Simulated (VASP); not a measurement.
Here is a VASP 6.6.1 calculation.

File INCAR:

```
SYSTEM = AlN
  ALGO = Normal
  EDIFF = 1E-6
  ENCUT = 600
  GGA = PE
  GGA_COMPAT = .FALSE.
  ISIF = 2
  ISMEAR = 0
  LASPH = .TRUE.
  LCHARG = .FALSE.
  LREAL = .FALSE.
  LWAVE = .FALSE.
  NBANDS = 16
  NELM = 120
  PREC = Accurate
  SIGMA = 0.02
```

KPOINTS

```
k-points
0
G
  8 6 8
  0 0 0
```

The input POSCAR:

```
AlN
1.0
    3.1052302636      0.0000000000      0.0000000000
    0.0000000000      4.3914587530      0.0000000000
    0.0000000000      0.0000000000      3.1234843850
Al N
2 2
Direct
    0.0000000000      0.0000000000      0.0000000000
    0.5000000000      0.5000000000      0.5000000000
    0.0000000000      0.2500000000      0.5000000000
    0.5000000000      0.7500000000      0.0000000000
```

Potentials or basis: VASP PAW PBE potentials, release 64 (Al, N).

Run with:

```console
$ cat potpaw_PBE.64/Al/POTCAR potpaw_PBE.64/N/POTCAR > POTCAR
$ mpirun -np 1 vasp_std > vasp.out
```

Problem. Predict the largest force.

Solution. 0.048 eV/Å.

Problem. Predict the band gap on the k mesh.

Solution. 3.29 eV.

Problem. Predict the pressure.

Solution. 0.0 GPa.

Stress tensor (GPa, compression positive):
```
 1.17  0.00  0.00
 0.00  0.29  0.00
 0.00  0.00 -1.35
```

A k mesh can miss the band edges.

Timing: the PBE single point behind this (4 atoms in its input) took 46 s of wall time on one MPI rank of Intel Xeon 8481C. The host was shared with other jobs.
